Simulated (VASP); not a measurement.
SbI:

```
CELL_PARAMETERS angstrom
3.83789 0.00000 0.00000
0.00000 3.83789 0.00000
0.00000 0.00000 3.83789
ATOMIC_POSITIONS crystal
I 0.50000 0.50000 0.50000
Sb 0.00000 0.00000 0.00000
```

- Program: VASP 6.6.1
- Task: relaxation of cell and atoms
- Functional: PBE
- Potentials or basis: VASP PAW PBE potentials, release 64 (I, Sb)
- Cutoff: 500 eV
- k mesh: 5 × 5 × 5
- Occupations: methfessel-paxton, width 0.2299 eV
- Spin: collinear spin
- Starting moments: [0.2, 0.2] μB

At the start: pressure 4.0 GPa; volume 28.26 Å³/atom.

Question: Where does the relaxation end?

Answer: Over 3 steps the energy falls by 25.8 meV/atom and the volume is 30.50 Å³/atom (+7.9 %); space group Pm-3m (No. 221, to 0.1 Å) before and after; moment 0.00 μB per cell.

Step by step:
```
step  energy change (eV)  largest force (eV/Å)  pressure (GPa)  volume (Å³)
   1              0.0000                0.0000            3.98        56.53
   2             -0.0472                0.0000           -0.93        62.47
   3             -0.0515                0.0000            0.01        61.01
```

Final structure:
```
CELL_PARAMETERS angstrom
3.93669 0.00000 0.00000
0.00000 3.93669 0.00000
0.00000 0.00000 3.93669
ATOMIC_POSITIONS crystal
I 0.50000 0.50000 0.50000
Sb 0.00000 0.00000 0.00000
```

Timing: the PBE cell relaxation behind this (2 atoms in its input) took 31 s (wall time) on one MPI rank of Intel Xeon 8481C. Launch command: `mpirun -np 1 vasp_std > vasp.out`. The host was shared with other jobs.
